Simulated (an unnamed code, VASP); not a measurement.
One calculation of SiO2, two programs

```
CELL_PARAMETERS angstrom
4.23588 0.00000 0.00000
0.00000 4.23588 0.00000
0.00000 0.00000 2.68970
ATOMIC_POSITIONS crystal
Si 0.00000 0.00000 0.00000
Si 0.50000 0.50000 0.50000
O 0.30699 0.30699 0.00000
O 0.69301 0.69301 0.00000
O 0.19301 0.80699 0.50000
O 0.80699 0.19301 0.50000
```

Alike in both runs: functional PBE; k mesh 6 × 6 × 8; occupations gaussian, width 0.02 eV; no spin polarisation.

The unnamed code relaxed the structure, and its values are those at the end. VASP's run is a single point on that final structure, the one shown.

|  | VASP | unnamed code |
| --- | --- | --- |
| version | VASP 6.6.1 | unnamed code |
| potentials or method | VASP PAW PBE potentials, release 64 (Si, O) | scalar-relativistic, plane waves, PAW |
| plane-wave cutoff (eV) | 600 | 600 |
| valence electrons in the cell | 32 | 32 |

VASP gave:

| Item | Value |
| --- | --- |
| gap on the k mesh at the Fermi level (eV) | 5.03 |
| least direct gap on the mesh (eV) | 5.03 |
| pressure (GPa) | -0.1 |
| rms of the force components (eV/Å) | 0.010 |

Task: Which values does the unnamed code return?

Result: gap on the k mesh at the Fermi level (eV): 5.05; least direct gap on the mesh (eV): 5.05; pressure (GPa): 0.0; rms of the force components (eV/Å): 0.000.

With one functional, cell and mesh, what is left measures potentials, basis and numerics.

Cost of the runs:

- unnamed code: 8.9 s of wall time on 4 threads of an Intel Xeon Platinum 8259CL (Skylake/Cascade Lake), started by `dft run input.yaml --threads 4 --pin off --max-ram 11264MiB --backend cpu --events-out ev --progress --plain --runs-dir out`.

Each time is that of a single run on a shared host, so it is rough. The unnamed code's time covers its whole relaxation, of 6 steps. The unnamed code was a development build. These times show the scale of the cost.
